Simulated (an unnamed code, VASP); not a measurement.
# BH3 in VASP and in the unnamed code

The input INCAR:

```
SYSTEM = BH3
  PREC = Accurate
  ENCUT = 600
  EDIFF = 1E-6
  ISMEAR = 0
  SIGMA = 0.02
  LREAL = Auto
  LASPH = .True.
  NELM = 100
  ALGO = Normal
  ISIF = 3
  LWAVE = .False.
  LCHARG = .False.
  IBRION = 2
  NSW = 100
  EDIFFG = -0.005
```

KPOINTS

```
Automatic mesh
0
Gamma
  6 4 6
  0 0 0
```

POSCAR

```
BH3
1.0
    4.0552245049      0.0000000000      0.0222881207
    0.0000000000      5.7611953383      0.0000000000
   -2.6174414033      0.0000000000      5.1904446086
B H
4 12
Direct
    0.6491392579      0.5439477053      0.6521298278
    0.3508607421      0.0439477053      0.8478701722
    0.3508607421      0.4560522947      0.3478701722
    0.6491392579      0.9560522947      0.1521298278
    0.5974069358      0.4863190847      0.8322962413
    0.4025930642      0.9863190847      0.6677037587
    0.4025930642      0.5136809153      0.1677037587
    0.5974069358      0.0136809153      0.3322962413
    0.3470381731      0.6418843451      0.4786464866
    0.6529618269      0.1418843451      0.0213535134
    0.6529618269      0.3581156549      0.5213535134
    0.3470381731      0.8581156549      0.9786464866
    0.9080993536      0.6639108943      0.6829012546
    0.0919006464      0.1639108943      0.8170987454
    0.0919006464      0.3360891057      0.3170987454
    0.9080993536      0.8360891057      0.1829012546
```

Input for the unnamed code:

```yaml
crystal:
  lattice:
    - [4.0552245049, 0.0, 0.0222881207]
    - [0.0, 5.7611953383, 0.0]
    - [-2.6174414033, 0.0, 5.1904446086]
  atoms:
    - { symbol: B, position: [0.6491392579, 0.5439477053, 0.6521298278] }
    - { symbol: B, position: [0.3508607421, 0.0439477053, 0.8478701722] }
    - { symbol: B, position: [0.3508607421, 0.4560522947, 0.3478701722] }
    - { symbol: B, position: [0.6491392579, 0.9560522947, 0.1521298278] }
    - { symbol: H, position: [0.5974069358, 0.4863190847, 0.8322962413] }
    - { symbol: H, position: [0.4025930642, 0.9863190847, 0.6677037587] }
    - { symbol: H, position: [0.4025930642, 0.5136809153, 0.1677037587] }
    - { symbol: H, position: [0.5974069358, 0.0136809153, 0.3322962413] }
    - { symbol: H, position: [0.3470381731, 0.6418843451, 0.4786464866] }
    - { symbol: H, position: [0.6529618269, 0.1418843451, 0.0213535134] }
    - { symbol: H, position: [0.6529618269, 0.3581156549, 0.5213535134] }
    - { symbol: H, position: [0.3470381731, 0.8581156549, 0.9786464866] }
    - { symbol: H, position: [0.9080993536, 0.6639108943, 0.6829012546] }
    - { symbol: H, position: [0.0919006464, 0.1639108943, 0.8170987454] }
    - { symbol: H, position: [0.0919006464, 0.3360891057, 0.3170987454] }
    - { symbol: H, position: [0.9080993536, 0.8360891057, 0.1829012546] }
basis:
  ecutwfc: 420
kpoints:
  mp_grid: { grid: [6, 4, 6] }
hamiltonian:
  xc: lda
scf:
  occupations: { method: gaussian, width: 0.02 }
output:
  forces: true
  stress: true
  eigenvalues: true
  write_density: true
  write_potential: true
  elf: true
  volumetric_format: npy
relax:
  adjacent_minimum: "off"
  f_tol: 0.005
  max_steps: 80
  cell: { stress_tol: 0.05 }
```

Alike in both runs: task relaxation of cell and atoms; functional LDA; k mesh 6 × 4 × 6; occupations gaussian, width 0.02 eV; no spin polarisation.

|  | VASP | unnamed code |
| --- | --- | --- |
| version | VASP 6.6.1 | unnamed code |
| potentials or method | VASP PAW LDA potentials, release 64 (B, H) | scalar-relativistic, plane waves, PAW |
| plane-wave cutoff (eV) | 600 | 420 |
| valence electrons in the cell | 24 | 24 |

|  | VASP | unnamed code | unnamed code less VASP |
| --- | --- | --- | --- |
| gap on the k mesh at the Fermi level, each at its own relaxed structure (eV) | 4.51 | 4.54 | +0.032 |
| relaxed volume (Å³/atom) | 7.40 | 7.49 | +0.081 |
| relaxed length of the cell vector where the two differ most in proportion (Å) | 5.699 | 5.725 | +0.0263 |

LDA's correlation is that of Perdew and Zunger in VASP and of Perdew and Wang (1992) in the unnamed code.

Run times:

- unnamed code: 8.7 s of wall time on 8 threads of an Intel Xeon Platinum 8259CL (Skylake/Cascade Lake), started by `dft run input.yaml --threads 8 --pin off --max-ram 22528MiB --backend cpu --events-out ev --progress --plain --runs-dir out`.

Each run was timed once on a host shared with other jobs, which can slow it. The unnamed code's time covers its whole relaxation, of 6 steps. The unnamed code was a development build.
